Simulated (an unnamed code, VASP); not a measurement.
## Two plane-wave programs on TaN

```
Ta N
1.0
     2.91712    0.00000    0.00000
    -1.45856    2.52630    0.00000
     0.00000    0.00000    5.91497
Ta N
2 2
Cartesian
  0.0000 0.0000 0.0000
  0.0000 0.0000 2.9575
  0.0000 1.6842 1.4787
  1.4586 0.8421 4.4362
```

Alike in both runs: task single point; functional PBE; k mesh 18 × 18 × 8; occupations gaussian, width 0.1 eV; no spin polarisation.

|  | VASP | unnamed code |
| --- | --- | --- |
| version | VASP 6.6.1 | unnamed code |
| potentials or method | VASP PAW PBE potentials, release 64 (Ta_pv, N) | scalar-relativistic, plane waves, PAW |
| plane-wave cutoff (eV) | 520 | 420 |
| valence electrons in the cell | 32 | 36 |

The unnamed code gave:

| Property | Result |
| --- | --- |
| gap on the k mesh at the Fermi level (eV) | none |
| pressure (GPa) | 0.0 |
| traceless stress, the component that is largest in VASP (GPa) | 0.00 |

Problem. What did VASP give for the same quantities?

Solution. gap on the k mesh at the Fermi level (eV): none; pressure (GPa): 0.7; traceless stress, the component that is largest in VASP (GPa): 0.06.

A gap of «none» marks a metal or a gap that the smearing closes. VASP's potentials hold 32 valence electrons a cell and the unnamed code's 36, so a difference there can come from the potentials and not from the codes.

Neither program's run includes spin-orbit coupling.
